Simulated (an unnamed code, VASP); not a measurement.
# Te2Mo: VASP beside the unnamed code

The input INCAR:

```
ALGO = Normal ; EDIFF = 1E-6
ENCUT = 500 ; GGA = PE
GGA_COMPAT = False ; ISIF = 2
ISMEAR = 0 ; IVDW = 12
LASPH = True ; LCHARG = True
LELF = True ; LREAL = False
LVHAR = True ; LWAVE = False
NBANDS = 35 ; NELM = 120
PREC = Accurate ; SIGMA = 0.05
```

Contents of KPOINTS:

```
k-points
0
Gamma
  9 9 2
```

Contents of POSCAR:

```
Te2Mo
1.0
   -3.4951585384      0.0000000000      0.0000000000
   -1.7475792692     -3.0268960845      0.0000000000
   -1.1650528461      0.0000000000     17.4491234651
Te Mo
4 2
Direct
    0.2398072822      0.3333333333      0.2805781535
    0.0941540875      0.3333333333      0.7175377376
    0.3159590420      0.3333333333      0.0521228739
    0.1703058473      0.3333333333      0.4890824580
   -0.1282767686      0.0000000000      0.3848303057
   -0.2739299633      0.0000000000      0.8217898899
```

Input for the unnamed code:

```yaml
crystal:
  lattice:
    - [-3.4951585384, 0.0, 0.0]
    - [-1.7475792692, -3.0268960845, 0.0]
    - [-1.1650528461, 0.0, 17.4491234651]
  atoms:
    - { symbol: Te, position: [0.2398072822, 0.3333333333, 0.2805781535] }
    - { symbol: Te, position: [0.0941540875, 0.3333333333, 0.7175377376] }
    - { symbol: Te, position: [0.315959042, 0.3333333333, 0.0521228739] }
    - { symbol: Te, position: [0.1703058473, 0.3333333333, 0.489082458] }
    - { symbol: Mo, position: [-0.1282767686, 0.0, 0.3848303057] }
    - { symbol: Mo, position: [-0.2739299633, 0.0, 0.8217898899] }
basis:
  ecutwfc: 420
kpoints:
  mp_grid: { grid: [9, 9, 2] }
hamiltonian:
  xc: pbe
  dispersion: d3bj
scf:
  occupations: { method: gaussian, width: 0.05 }
output:
  forces: true
  stress: true
  eigenvalues: true
```

Alike in both runs: task single point; functional PBE; dispersion D3(BJ); k mesh 9 × 9 × 2; occupations gaussian, width 0.05 eV; no spin polarisation.

|  | VASP | unnamed code |
| --- | --- | --- |
| version | VASP 6.6.1 | unnamed code |
| potentials or method | VASP PAW PBE potentials, release 64 (Te, Mo_sv) | scalar-relativistic, plane waves, PAW |
| plane-wave cutoff (eV) | 500 | 420 |
| valence electrons in the cell | 52 | 92 |

The unnamed code gave:

```
gap on the k mesh at the Fermi level (eV)                     : none
pressure (GPa)                                                : -5.2
traceless stress, the component that is largest in VASP (GPa) : 1.13
rms of the force components (eV/Å)                            : 0.273
```

Problem. Estimate VASP's values.

Solution. gap on the k mesh at the Fermi level (eV): none; pressure (GPa): -5.2; traceless stress, the component that is largest in VASP (GPa): 1.18; rms of the force components (eV/Å): 0.272.

Atom by atom the forces differ by 0.004 eV/Å (rms over components). A gap of «none» marks a metal or a gap that the smearing closes. VASP's potentials hold 52 valence electrons a cell and the unnamed code's 92, so a difference there can come from the potentials and not from the codes.

Spin-orbit coupling is off throughout.

Run times:

- unnamed code: 46 s of wall time on 2 threads of an Intel Xeon Platinum 8259CL (Skylake/Cascade Lake), started by `dft run input.yaml --threads 2 --pin off --max-ram 4096MiB --backend cpu --events-out ev --progress --plain --runs-dir out`.

Each run was timed once on a host shared with other jobs, which can slow it. A time includes anything else that the run computed. The unnamed code was a development build.
